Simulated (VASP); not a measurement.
# LaZn26Se27 (a cell with a defect) in VASP: electric field gradients with PBE

Aim: the electric field gradients of LaZn26Se27 (a cell with a defect) with PBE.

All numbers are computed with VASP 6.6.1; they aren't measurements. Logs are shortened: lines on timing, memory, paths and dates and some standing lists are left out, and cuts for length are marked.

### 1 The cell of the first run

The cell holds a defect, 54 atoms: a = 12.023 Å, b = 12.023 Å, c = 12.023 Å, α = 60.00°, β = 60.00°, γ = 60.00°.

### 2 Electric field gradients, PBE

Contents of INCAR:

```
PREC = Accurate
ENCUT = 520
EDIFF = 1E-8
ISMEAR = -1
SIGMA = 0.01
LREAL = Auto
LASPH = True
NELM = 100
ALGO = Normal
ISIF = 2
LWAVE = False
LCHARG = False
GGA = PE
LEFG = True
NELECT = 484.0
NBANDS = 276
LUSENCCL = False
```

Contents of KPOINTS:

```
Automatic mesh
0
Gamma
  2 2 2
```

Contents of POSCAR:

```
LaZn26Se27
1.0
    0.0000000000      8.5014000000      8.5014000000
    8.5014000000      0.0000000000      8.5014000000
    8.5014000000      8.5014000000      0.0000000000
La Zn Se
1 26 27
Direct
    0.0000000000      0.0000000000      0.0000000000
    0.0000000000      0.0000000000      0.3333333333
    0.0000000000      0.0000000000      0.6666666667
    0.0000000000      0.3333333333      0.0000000000
    0.0000000000      0.3333333333      0.3333333333
    0.0000000000      0.3333333333      0.6666666667
    0.0000000000      0.6666666667      0.0000000000
    0.0000000000      0.6666666667      0.3333333333
    0.0000000000      0.6666666667      0.6666666667
    0.3333333333      0.0000000000      0.0000000000
    0.3333333333      0.0000000000      0.3333333333
    0.3333333333      0.0000000000      0.6666666667
    0.3333333333      0.3333333333      0.0000000000
    0.3333333333      0.3333333333      0.3333333333
    0.3333333333      0.3333333333      0.6666666667
    0.3333333333      0.6666666667      0.0000000000
    0.3333333333      0.6666666667      0.3333333333
    0.3333333333      0.6666666667      0.6666666667
    0.6666666667      0.0000000000      0.0000000000
    0.6666666667      0.0000000000      0.3333333333
    0.6666666667      0.0000000000      0.6666666667
    0.6666666667      0.3333333333      0.0000000000
    0.6666666667      0.3333333333      0.3333333333
    0.6666666667      0.3333333333      0.6666666667
    0.6666666667      0.6666666667      0.0000000000
    0.6666666667      0.6666666667      0.3333333333
    0.6666666667      0.6666666667      0.6666666667
    0.0833333333      0.0833333333      0.0833333333
    0.0833333333      0.0833333333      0.4166666667
    0.0833333333      0.0833333333      0.7500000000
    0.0833333333      0.4166666667      0.0833333333
    0.0833333333      0.4166666667      0.4166666667
    0.0833333333      0.4166666667      0.7500000000
    0.0833333333      0.7500000000      0.0833333333
    0.0833333333      0.7500000000      0.4166666667
    0.0833333333      0.7500000000      0.7500000000
    0.4166666667      0.0833333333      0.0833333333
    0.4166666667      0.0833333333      0.4166666667
    0.4166666667      0.0833333333      0.7500000000
    0.4166666667      0.4166666667      0.0833333333
    0.4166666667      0.4166666667      0.4166666667
    0.4166666667      0.4166666667      0.7500000000
    0.4166666667      0.7500000000      0.0833333333
    0.4166666667      0.7500000000      0.4166666667
    0.4166666667      0.7500000000      0.7500000000
    0.7500000000      0.0833333333      0.0833333333
    0.7500000000      0.0833333333      0.4166666667
    0.7500000000      0.0833333333      0.7500000000
    0.7500000000      0.4166666667      0.0833333333
    0.7500000000      0.4166666667      0.4166666667
    0.7500000000      0.4166666667      0.7500000000
    0.7500000000      0.7500000000      0.0833333333
    0.7500000000      0.7500000000      0.4166666667
    0.7500000000      0.7500000000      0.7500000000
```

Potentials or basis: VASP PAW PBE potentials, release 64 (La, Zn, Se).

Command:

```console
$ cat potpaw_PBE.64/La/POTCAR potpaw_PBE.64/Zn/POTCAR potpaw_PBE.64/Se/POTCAR > POTCAR
$ mpirun -np 1 vasp_std > vasp.out
```

OUTCAR:

```text
PREC = Accurate
   ENCUT = 520
   EDIFF = 1E-8
   ISMEAR = -1
   LREAL = Auto
   LASPH = True
   NELM = 100
   ISIF = 2
   GGA = PE
   NELECT = 484.0

 ion  position               nearest neighbor table
   1  0.000  0.000  0.000-  28 2.45  30 2.45  34 2.45  46 2.45
   2  0.000  0.000  0.333-  28 2.45  29 2.45  35 2.45  47 2.45
   3  0.000  0.000  0.667-  30 2.45  29 2.45  36 2.45  48 2.45
   4  0.000  0.333  0.000-  28 2.45  31 2.45  33 2.45  49 2.45
   5  0.000  0.333  0.333-  50 2.45  31 2.45  29 2.45  32 2.45
   6  0.000  0.333  0.667-  30 2.45  32 2.45  33 2.45  51 2.45
[... 46 lines left out ...]
  53  0.750  0.750  0.417-   8 2.45  20 2.45  26 2.45  27 2.45
  54  0.750  0.750  0.750-  27 2.45  21 2.45  25 2.45   9 2.45

  LATTYP: Found a face centered cubic cell.
 ALAT       =    17.0028000000

  Lattice vectors:

 A1 = (   0.0000000000,   8.5014000000,   8.5014000000)
 A2 = (   8.5014000000,   0.0000000000,   8.5014000000)
 A3 = (   8.5014000000,   8.5014000000,   0.0000000000)

Analysis of symmetry for initial positions (statically):
=====================================================================
 Subroutine PRICEL returns:
 Original cell was already a primitive cell.

 Routine SETGRP: Setting up the symmetry group for a
 face centered cubic supercell.

 Subroutine GETGRP returns: Found 24 space group operations
 (whereof 24 operations were pure point group operations)
 out of a pool of 48 trial point group operations.

The static configuration has the point symmetry T_d .

Analysis of symmetry for dynamics (positions and initial velocities):
=====================================================================
 Subroutine PRICEL returns:
 Original cell was already a primitive cell.

 Routine SETGRP: Setting up the symmetry group for a
 face centered cubic supercell.

 Subroutine GETGRP returns: Found 24 space group operations
 (whereof 24 operations were pure point group operations)
 out of a pool of 48 trial point group operations.

The dynamic configuration has the point symmetry T_d .

 Subroutine INISYM returns: Found 24 space group operations
 (whereof 24 operations are pure point group operations),
 and found     1 'primitive' translations

----------------------------------------------------------------------------------------

                                     Primitive cell

  volume of cell :    1228.8570

  direct lattice vectors                    reciprocal lattice vectors
     0.000000000  8.501400000  8.501400000    -0.058813842  0.058813842  0.058813842
     8.501400000  0.000000000  8.501400000     0.058813842 -0.058813842  0.058813842
     8.501400000  8.501400000  0.000000000     0.058813842  0.058813842 -0.058813842

  length of vectors
    12.022795179 12.022795179 12.022795179     0.101868563  0.101868563  0.101868563

  position of ions in fractional coordinates (direct lattice)
     0.000000000  0.000000000  0.000000000
     0.000000000  0.000000000  0.333333333
     0.000000000  0.000000000  0.666666667
     0.000000000  0.333333333  0.000000000
     0.000000000  0.333333333  0.333333333
     0.000000000  0.333333333  0.666666667
[... 46 lines left out ...]
     0.750000000  0.750000000  0.416666667
     0.750000000  0.750000000  0.750000000

  ion indices of the primitive-cell ions
   primitive index   ion index
                 1           1
                 2           2
                 3           3
                 4           4
                 5           5
                 6           6
[... 46 lines left out ...]
                53          53
                54          54

----------------------------------------------------------------------------------------

 KPOINTS: Automatic mesh

Automatic generation of k-mesh.
 Grid dimensions read from file:
[... 50 lines left out ...]
   ISYM   =      2    0-nonsym 1-usesym 2-fastsym
   POTIM  = 0.5000    time-step for ionic-motion
   TEBEG  =    0.0;   TEEND  =   0.0 temperature during run
   PSTRESS=    0.0 pullay stress
   NELECT =     484.0000    total number of electrons
   NUPDOWN=      -1.0000    fix difference up-down
   EMIN   =  10.00;   EMAX   =-10.00  energy-range for DOS
   EFERMI =   0.00;   METHOD = LEGACY
   ISMEAR =    -1;   SIGMA  =   0.01  broadening in eV -4-tet -1-fermi 0-gaus
   EFERMI_NEDOS =   21; number of points for ismear=-14 and -15
   IALGO  =     38    algorithm
   IMIX   =      4    mixing-type and parameters
     AMIX     =   0.40;   BMIX     =  1.00
     AMIX_MAG =   1.60;   BMIX_MAG =  1.00
  volume/ion in A,a.u.               =      22.76       153.57
  Fermi-wavevector in a.u.,A,eV,Ry     =   1.200023  2.267714 19.593134  1.440055
  Thomas-Fermi vector in A             =   2.335870
   LORBIT       =      0    0 simple, 1 ext, 2 COOP (PROOUT), +10 PAW based schemes
   GGA     = PE    functional components
   LHFCALC =     F    Hartree Fock is set to
   AEXX    =    0.0000 exact exchange contribution
   IVDW    =     0    specifies the selected vdW correction
   LEPSILON=     F    determine dielectric tensor
   LRPA    =     F    only Hartree local field effects (RPA)
 non-spin polarized calculation
  energy-cutoff  :      520.00
  volume of cell :     1228.86
 maximum number of plane-waves:     33138
 NGX is ok and might be reduce to    90

 number of electron     484.0000302 magnetization

 Free energy of the ion-electron system (eV)
  ---------------------------------------------------
  ext. energy  EPLUGINS =         0.00000000
  ---------------------------------------------------
  free energy    TOTEN  =      -166.58891354 eV

  energy without entropy =     -166.58891354  energy(sigma->0) =     -166.58891354

 E-fermi :   2.1283     XC(G=0):  -9.3434

 val. band max:        1.8195693443   @ k =   0.0000   0.0000   0.0000
 cond. band min:       3.1859128754   @ k =   0.0000   0.0000   0.0000
 fundamental gap:      1.3663435310
 Fermi energy:         2.1283495511

 k-point     1 :       0.0000    0.0000    0.0000
  band No.  band energies     occupation
      1     -29.2565      2.00000
      2     -14.4179      2.00000
      3     -14.4179      2.00000
      4     -14.4179      2.00000
      5     -11.3727      2.00000
      6     -10.8147      2.00000
[... 760 lines left out ...]
    253       5.4181      0.00000
    254       5.4663      0.00000
 [bands above 254 left out]

------------------------ aborting loop because EDIFF is reached ----------------------------------------

  FORCE on cell =-STRESS in cart. coord.  units (eV):
  Direction    XX          YY          ZZ          XY          YZ          ZX
  --------------------------------------------------------------------------------------
  -------------------------------------------------------------------------------------
  Total       31.5692075     31.5692075     31.5692075      0.0000000      0.0000000     -0.0000000
  in kB       41.1597676     41.1597676     41.1597676      0.0000000      0.0000000     -0.0000000
  external PRESSURE =      41.1597676 kB  Pullay stress =       0.0000000 kB

 VOLUME and BASIS-vectors are now :
 -----------------------------------------------------------------------------
  energy-cutoff  :      520.00
  volume of cell :     1228.86
      direct lattice vectors                 reciprocal lattice vectors
     0.000000000  8.501400000  8.501400000    -0.058813842  0.058813842  0.058813842
     8.501400000  0.000000000  8.501400000     0.058813842 -0.058813842  0.058813842
     8.501400000  8.501400000  0.000000000     0.058813842  0.058813842 -0.058813842

 POSITION                                       TOTAL-FORCE (eV/Angst)
 -----------------------------------------------------------------------------------
      0.00000      0.00000      0.00000         0.000000      0.000000      0.000000
      2.83380      2.83380      0.00000         0.253935      0.253935     -0.119923
      5.66760      5.66760      0.00000        -0.253935     -0.253935     -0.119923
      2.83380      0.00000      2.83380         0.253935     -0.119923      0.253935
      5.66760      2.83380      2.83380         0.029237     -0.029237     -0.029237
      8.50140      5.66760      2.83380         0.119923     -0.253935      0.253935
[... 46 lines left out ...]
      9.91830      9.91830     12.75210        -0.045173     -0.045173      0.079965
     12.75210     12.75210     12.75210         0.000000      0.000000      0.000000
 -----------------------------------------------------------------------------------
    total drift:                               -0.000017     -0.000017     -0.000022

  FREE ENERGIE OF THE ION-ELECTRON SYSTEM (eV)
  ---------------------------------------------------
  free  energy   TOTEN  =      -166.5889135434 eV

  energy  without entropy=     -166.5889135434  energy(sigma->0) =     -166.58891354

 Electric field gradients (V/A^2)
---------------------------------------------------------------------
 ion       V_xx      V_yy      V_zz      V_xy      V_xz      V_yz
---------------------------------------------------------------------
   1       0.000    -0.000    -0.000    -0.001    -0.001    -0.001
   2       0.599     0.599    -1.197     6.543    -6.332    -6.332
   3       0.599     0.599    -1.197     6.543     6.335     6.335
   4       0.599    -1.197     0.599    -6.332     6.543    -6.332
   5       0.000    -0.000    -0.000     0.701     0.701    -0.698
   6      -1.197     0.599     0.599    -6.332     6.335    -6.538
[... 46 lines left out ...]
  53      -3.616    -3.616     7.233    -6.030    -6.485    -6.485
  54       0.000     0.000     0.000     0.000     0.000     0.000
---------------------------------------------------------------------

 Electric field gradients after diagonalization (V/A^2)
 (convention: |V_zz| > |V_xx| > |V_yy|)
----------------------------------------------------------------------
 ion       V_xx      V_yy      V_zz     asymmetry (V_yy - V_xx)/ V_zz
----------------------------------------------------------------------
   1       0.001     0.001    -0.002       0.000
   2      -6.906    -5.944    12.850       0.075
   3      -6.910    -5.944    12.854       0.075
   4      -6.906    -5.944    12.850       0.075
   5       0.702     0.698    -1.401       0.003
   6      -6.909    -5.940    12.849       0.075
[... 46 lines left out ...]
  53      11.256     2.414   -13.670       0.647
  54      -0.000    -0.000     0.000       0.000
----------------------------------------------------------------------

           NMR quadrupolar parameters

 Cq : quadrupolar parameter    Cq=e*Q*V_zz/h
 eta: asymmetry parameters     (V_yy - V_xx)/ V_zz
 Q  : nuclear electric quadrupole moment in mb (millibarn)
----------------------------------------------------------------------
 ion       Cq(MHz)       eta       Q (mb)
----------------------------------------------------------------------
   1      -0.000       0.000       1.000
   2       0.031       0.075       1.000
   3       0.031       0.075       1.000
   4       0.031       0.075       1.000
   5      -0.003       0.003       1.000
   6       0.031       0.075       1.000
[... 46 lines left out ...]
  53      -0.033       0.647       1.000
  54       0.000       0.000       1.000
----------------------------------------------------------------------
```

Wall time 3.1 min (1 × NVIDIA H100 80GB with 1 thread of Intel Xeon 8481C, shared host); peak memory 2.2 GiB.

What came out:

| Property | Result |
| --- | --- |
| Free energy | -166.5889 eV |
| Largest force | 5.342 eV/Å |
| Largest electric field gradient by atom | La -0.0; Zn +12.8, +12.9, -1.4, -2.1, +2.0 (each value once); Se -186.5, +17.1, -13.7, -2.8, -0.0 (each value once) V/Å² |

Forces in eV/Å, atoms in the order of the input:
```
La   0.000  0.000  0.000
Zn   0.254  0.254 -0.120
Zn  -0.254 -0.254 -0.120
Zn   0.254 -0.120  0.254
Zn   0.029 -0.029 -0.029
Zn   0.120 -0.254  0.254
Zn  -0.254 -0.120 -0.254
Zn   0.120  0.254 -0.254
Zn   0.053 -0.053 -0.053
Zn  -0.120  0.254  0.254
Zn  -0.029  0.029 -0.029
Zn  -0.254  0.120  0.254
Zn  -0.029 -0.029  0.029
Zn   0.029  0.029  0.029
Zn   0.000  0.000  0.076
Zn  -0.254  0.254  0.120
Zn   0.000  0.076  0.000
Zn  -0.076  0.000  0.000
Zn  -0.120 -0.254 -0.254
Zn   0.254  0.120 -0.254
Zn  -0.053  0.053 -0.053
Zn   0.254 -0.254  0.120
Zn   0.076  0.000  0.000
Zn   0.000 -0.076  0.000
Zn  -0.053 -0.053  0.053
Zn   0.000  0.000 -0.076
Zn   0.053  0.053  0.053
Se   3.084  3.084  3.084
Se   0.000  0.000 -0.012
Se  -3.084 -3.084  3.084
Se   0.000 -0.012  0.000
Se   0.012  0.000  0.000
Se  -0.045  0.045 -0.080
Se  -3.084  3.084 -3.084
Se  -0.045 -0.080  0.045
Se   0.080  0.045  0.045
Se  -0.012  0.000  0.000
Se   0.000  0.012  0.000
Se   0.045 -0.045 -0.080
Se   0.000  0.000  0.012
Se  -0.009 -0.009 -0.009
Se   0.009  0.009 -0.009
Se   0.045 -0.080 -0.045
Se   0.009 -0.009  0.009
Se   0.080 -0.045 -0.045
Se   3.084 -3.084 -3.084
Se  -0.080 -0.045  0.045
Se   0.045  0.080  0.045
Se  -0.080  0.045 -0.045
Se  -0.009  0.009  0.009
Se  -0.045  0.080 -0.045
Se   0.045  0.045  0.080
Se  -0.045 -0.045  0.080
Se   0.000  0.000  0.000
```

Electric field gradients, principal values (V/Å²):
| atom | least | middle | greatest (by size) |
| --- | --- | --- | --- |
| 1 La | 0.001 | 0.001 | -0.002 |
| 2 Zn | -5.944 | -6.906 | 12.850 |
| 3 Zn | -5.944 | -6.910 | 12.854 |
| 4 Zn | -5.944 | -6.906 | 12.850 |
| 5 Zn | 0.698 | 0.702 | -1.401 |
| 6 Zn | -5.940 | -6.909 | 12.849 |
| 7 Zn | -5.944 | -6.910 | 12.854 |
| 8 Zn | -5.940 | -6.909 | 12.849 |
| 9 Zn | 1.060 | 1.064 | -2.124 |
| 10 Zn | -5.944 | -6.906 | 12.850 |
| 11 Zn | 0.698 | 0.702 | -1.401 |
| 12 Zn | -5.940 | -6.909 | 12.849 |
| 13 Zn | 0.698 | 0.702 | -1.401 |
| 14 Zn | 0.698 | 0.698 | -1.396 |
| 15 Zn | -0.288 | -1.676 | 1.964 |
| 16 Zn | -5.940 | -6.909 | 12.849 |
| 17 Zn | -0.288 | -1.676 | 1.964 |
| 18 Zn | -0.288 | -1.679 | 1.967 |
| 19 Zn | -5.944 | -6.910 | 12.854 |
| 20 Zn | -5.940 | -6.909 | 12.849 |
| 21 Zn | 1.060 | 1.064 | -2.124 |
| 22 Zn | -5.940 | -6.909 | 12.849 |
| 23 Zn | -0.288 | -1.676 | 1.964 |
| 24 Zn | -0.288 | -1.679 | 1.967 |
| 25 Zn | 1.060 | 1.064 | -2.124 |
| 26 Zn | -0.288 | -1.679 | 1.967 |
| 27 Zn | 1.060 | 1.060 | -2.120 |
| 28 Se | 93.269 | 93.269 | -186.537 |
| 29 Se | -4.414 | -12.692 | 17.106 |
| 30 Se | 93.269 | 93.269 | -186.537 |
| 31 Se | -4.414 | -12.692 | 17.106 |
| 32 Se | -4.414 | -12.692 | 17.106 |
| 33 Se | 2.414 | 11.256 | -13.670 |
| 34 Se | 93.269 | 93.269 | -186.537 |
| 35 Se | 2.414 | 11.256 | -13.670 |
| 36 Se | 2.414 | 11.256 | -13.670 |
| 37 Se | -4.414 | -12.692 | 17.106 |
| 38 Se | -4.414 | -12.692 | 17.106 |
| 39 Se | 2.414 | 11.256 | -13.670 |
| 40 Se | -4.414 | -12.692 | 17.106 |
| 41 Se | 1.416 | 1.416 | -2.831 |
| 42 Se | 1.416 | 1.416 | -2.831 |
| 43 Se | 2.414 | 11.256 | -13.670 |
| 44 Se | 1.416 | 1.416 | -2.831 |
| 45 Se | 2.414 | 11.256 | -13.670 |
| 46 Se | 93.269 | 93.269 | -186.537 |
| 47 Se | 2.414 | 11.256 | -13.670 |
| 48 Se | 2.414 | 11.256 | -13.670 |
| 49 Se | 2.414 | 11.256 | -13.670 |
| 50 Se | 1.416 | 1.416 | -2.831 |
| 51 Se | 2.414 | 11.256 | -13.670 |
| 52 Se | 2.414 | 11.256 | -13.670 |
| 53 Se | 2.414 | 11.256 | -13.670 |
| 54 Se | 0.000 | 0.000 | 0.000 |

Caveat: the cell carries a net charge on a neutralising background, which shifts energy and pressure; the cell is charged against a uniform background, so pressure and absolute levels hang on convention; without QUAD_EFG the Cq values of the log hold for a quadrupole moment of 1 mb, not for the nuclei; spin-orbit coupling is left out, which moves the levels of the heavy elements.
